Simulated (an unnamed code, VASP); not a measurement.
# One calculation of Y, two programs

INCAR

```
SYSTEM = Y
PREC = Accurate ; ENCUT = 520
EDIFF = 1E-6 ; ISMEAR = -1
SIGMA = 0.08 ; LREAL = .False.
LASPH = .True. ; NELM = 60
ALGO = Normal ; ISIF = 2
LWAVE = .False. ; LCHARG = .False.
GGA = CA ; NBANDS = 18
```

File KPOINTS:

```
regular mesh
0
Gamma
  12 12 7
  0 0 0
```

Contents of POSCAR:

```
Y
1.0
    3.6514992371      0.0182574962      0.0182574962
   -1.8099381630      3.1531623531      0.0066827074
    0.0287370000      0.0287370000      5.7474000000
Y
2
Direct
    0.3333333333      0.6666666667      0.2500000000
    0.6666666667      0.3333333333      0.7500000000
```

Input for the unnamed code:

```yaml
crystal:
  lattice:
    - [3.6514992371, 0.0182574962, 0.0182574962]
    - [-1.809938163, 3.1531623531, 0.0066827074]
    - [0.028737, 0.028737, 5.7474]
  atoms:
    - { symbol: "Y", position: [0.3333333333, 0.6666666667, 0.25] }
    - { symbol: "Y", position: [0.6666666667, 0.3333333333, 0.75] }
kpoints:
  mp_grid: { grid: [12, 12, 7] }
  band_path:
    path:
      - [0.0, 0.0, 0.0]
      - [0.0, -0.5, 0.0]
      - [0.0, 0.0, 0.5]
      - [0.0, 0.0, 0.0]
      - [-0.5, 0.0, 0.0]
      - [-0.5, 0.5, -0.5]
      - [0.0, 0.0, 0.0]
      - [-0.5, 0.0, -0.5]
      - [-0.5, 0.5, 0.0]
    npoints: 5
scf:
  occupations: { method: fermi_dirac, width: 0.08 }
hamiltonian:
  xc: lda
  pseudopotentials: { kind: all_electron, lapw: { basis_error: 0.00025 } }
output:
  forces: true
  stress: true
  eigenvalues: true
```

Change from the starting cell: equal xy, yz and zx shear strains of +1 %.

Alike in both runs: task single point; functional LDA; k mesh 12 × 12 × 7; occupations fermi-dirac, width 0.08 eV; no spin polarisation.

|  | VASP | unnamed code |
| --- | --- | --- |
| version | VASP 6.6.1 | unnamed code |
| potentials or method | VASP PAW LDA potentials, release 64 (Y_sv), cutoff 520 eV | all-electron LAPW, scalar-relativistic |

|  | VASP | unnamed code | unnamed code less VASP |
| --- | --- | --- | --- |
| pressure (GPa) | -4.0 | -3.9 | +0.09 |
| traceless stress, the component that is largest in VASP (GPa) | -0.38 | -0.39 | -0.007 |
| rms of the force components (eV/Å) | 0.006 | 0.006 | +0.0001 |

LDA's correlation is that of Perdew and Zunger in VASP and of Perdew and Wang (1992) in the unnamed code. Atom by atom the forces differ by 0.000 eV/Å (rms over components). The unnamed code ran all-electron here, and VASP with PAW potentials.

Cost of the runs:

|  | unnamed code | VASP |
| --- | --- | --- |
| wall time | 52 s | not given |
| run on | 1 thread | 1 core |
| processor | Intel Xeon 6975P-C (Granite Rapids) | Intel Xeon 6975P-C (Granite Rapids) |
| launch command | `dft run input.yaml --threads 1 --pin off --max-ram 3072MiB --backend cpu --events-out ev --progress --plain --runs-dir out` | `mpirun -np 1 vasp_std > vasp.out` |

Each run was timed once on a host shared with other jobs, which can slow it. A time includes anything else that the run computed. The unnamed code was a development build. These times show the scale of the cost.
